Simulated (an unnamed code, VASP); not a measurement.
Two plane-wave programs on Al2BN3

```xyz
6
Lattice="-1.4541 1.4541 6.3809 1.4541 -1.4541 6.3809 1.4541 1.4541 -6.3809" Properties=species:S:1:pos:R:3 pbc="T T T"
Al    0.0000    0.0000    8.4074
Al    0.0000    0.0000    4.3543
B     0.0000    0.0000    0.0000
N     1.4541    0.0000    5.5253
N     1.4541    0.0000    0.8556
N     0.0000    1.4541    3.1904
```

Alike in both runs: functional PBE; k mesh 12 × 12 × 12; occupations gaussian, width 0.02 eV; no spin polarisation.

The unnamed code relaxed the structure, and its values are those at the end. VASP's run is a single point on that final structure, the one shown.

|  | VASP | unnamed code |
| --- | --- | --- |
| version | VASP 6.6.1 | unnamed code |
| potentials or method | VASP PAW PBE potentials, release 64 (Al, B, N) | scalar-relativistic, plane waves, PAW |
| plane-wave cutoff (eV) | 520 | 420 |
| valence electrons in the cell | 24 | 24 |

```csv
,VASP,unnamed code,unnamed code less VASP
gap on the k mesh at the Fermi level (eV),2.98,2.99,+0.007
least direct gap on the mesh (eV),3.25,3.25,+0.004
pressure (GPa),-0.2,0.0,+0.22
rms of the force components (eV/Å),0.004,0.000,-0.0043
```

Run times:

|  | unnamed code | VASP |
| --- | --- | --- |
| wall time | 21 s | not given |
| run on | 1 thread | 1 core |
| processor | Intel Xeon 6975P-C (Granite Rapids) | Intel Xeon 6975P-C (Granite Rapids) |
| launch command | `dft run input.yaml --threads 1 --pin off --max-ram 2560MiB --backend cpu --events-out ev --progress --plain --runs-dir out` | `mpirun -np 1 vasp_std > vasp.out` |

Each run was timed once on a host shared with other jobs, which can slow it. The unnamed code's time covers its whole relaxation, of 2 steps. The unnamed code was a development build. These times show the scale of the cost.
